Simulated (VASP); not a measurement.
The system is MoS2.

```xyz
6
Lattice="3.1690 0.0000 0.0000 -1.5845 2.7444 0.0000 0.0000 0.0000 12.3240" Properties=species:S:1:pos:R:3 pbc="T T T"
Mo    0.0000    1.8296    3.0810
Mo    1.5845    0.9148    9.2430
S     0.0000    1.8296    7.6779
S     1.5845    0.9148    1.5159
S     0.0000    1.8296   10.8081
S     1.5845    0.9148    4.6461
```

```yaml
Program: VASP 6.6.1
Task: relaxation of cell and atoms
Functional: PBE
Dispersion: D3(BJ)
Potentials_or_basis: VASP PAW PBE potentials, release 64 (Mo_sv, S)
Cutoff: 600 eV
k_mesh: 12 × 12 × 3
Occupations: gaussian, width 0.01 eV
Spin: no spin polarisation
```

At the start: pressure -2.1 GPa; volume 17.86 Å³/atom.

Question: How do energy, volume and symmetry change on relaxing?

Answer: Over 17 steps the energy falls by 2.8 meV/atom and the volume is 17.29 Å³/atom (-3.2 %); space group P6_3/mmc (No. 194, to 0.1 Å) before and after.

Step by step:
| step | energy change (eV) | largest force (eV/Å) | pressure (GPa) | volume (Å³) |
| --- | --- | --- | --- | --- |
| 1 | 0.0000 | 0.0753 | -2.05 | 107.18 |
| 2 | 0.0163 | 0.5260 | 3.47 | 103.67 |
| 3 | -0.0088 | 0.1417 | -0.09 | 105.86 |
| 4 | -0.0114 | 0.0580 | -0.06 | 105.44 |
| 5 | -0.0115 | 0.0366 | -0.07 | 105.33 |
| 6 | -0.0130 | 0.0355 | -0.03 | 105.08 |
| 7 | -0.0160 | 0.0313 | 0.07 | 104.31 |
| 8 | -0.0149 | 0.0206 | 0.41 | 102.76 |
| 9 | -0.0168 | 0.0313 | 0.21 | 103.72 |
| 10 | -0.0145 | 0.1359 | -1.02 | 104.15 |
| 11 | -0.0169 | 0.0015 | -0.01 | 103.80 |
| 12 | -0.0169 | 0.0009 | -0.02 | 103.80 |
| 13 | -0.0169 | 0.0005 | -0.03 | 103.78 |
| 14 | -0.0169 | 0.0040 | 0.00 | 103.71 |
| 15 | -0.0169 | 0.0024 | -0.01 | 103.74 |
| 16 | -0.0169 | 0.0096 | 0.07 | 103.68 |
| 17 | -0.0169 | 0.0003 | 0.01 | 103.73 |

Final structure:
```
CELL_PARAMETERS angstrom
3.14854 0.00000 0.00000
-1.57427 2.72672 0.00000
0.00000 0.00000 12.08212
ATOMIC_POSITIONS crystal
Mo 0.33333 0.66667 0.25000
Mo 0.66667 0.33333 0.75000
S 0.33333 0.66667 0.62045
S 0.66667 0.33333 0.12045
S 0.33333 0.66667 0.87955
S 0.66667 0.33333 0.37955
```

Time and hardware: the PBE+D3(BJ) cell relaxation behind this (6 atoms in its input) needed 14 min on one MPI rank of Intel Xeon 6975P-C (Granite Rapids). The command was `mpirun -np 1 vasp_std > vasp.out`. The host was shared with other jobs, which can slow a run.
